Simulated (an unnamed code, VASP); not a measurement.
SiC in VASP and in the unnamed code

```
Si C
1.0
     4.34800    0.00000    0.00000
     0.00000   -4.34800    0.00000
     0.00000    0.00000   -4.34800
Si C
4 4
Direct
  0.98480 0.50298 0.48314
  0.57086 0.01226 0.46876
  0.53814 0.49779 0.97712
  0.98986 0.94401 0.01153
  0.72047 0.74762 0.75922
  0.27650 0.28042 0.73547
  0.15829 0.77051 0.25795
  0.76108 0.24440 0.30680
```

Change from the starting cell: all atoms moved at random (sigma 0.15 Å a component).

Alike in both runs: task single point; functional PBE; k mesh 6 × 6 × 6; occupations gaussian, width 0.05 eV; no spin polarisation.

|  | VASP | unnamed code |
| --- | --- | --- |
| version | VASP 6.6.1 | unnamed code |
| potentials or method | VASP PAW PBE potentials, release 64 (Si, C) | scalar-relativistic, plane waves, PAW |
| plane-wave cutoff (eV) | 520 | 420 |
| valence electrons in the cell | 32 | 32 |

The unnamed code gave:

* gap on the k mesh at the Fermi level (eV): none
* rms of the force components (eV/Å): 6.706

Question: Which values does VASP return?

Answer: gap on the k mesh at the Fermi level (eV): none; rms of the force components (eV/Å): 6.675.

Atom by atom the forces differ by 0.036 eV/Å (rms over components). A gap of «none» marks a metal or a gap that the smearing closes. With one functional, cell and mesh, what is left measures potentials, basis and numerics.

Time and hardware:

|  | VASP | unnamed code |
| --- | --- | --- |
| wall time | not given | 21 s |
| run on | 1 core | 1 thread |
| processor | Intel Xeon 6975P-C (Granite Rapids) | Intel Xeon at 2.7 GHz |
| launch command | `mpirun -np 1 vasp_std > vasp.out` | `dft run input.yaml --threads 1 --pin off --max-ram 2560MiB --backend cpu --events-out ev --progress --plain --runs-dir out` |

Each run was timed once on a shared host, so it is rough. A time includes anything else that the run computed. The unnamed code was a development build.
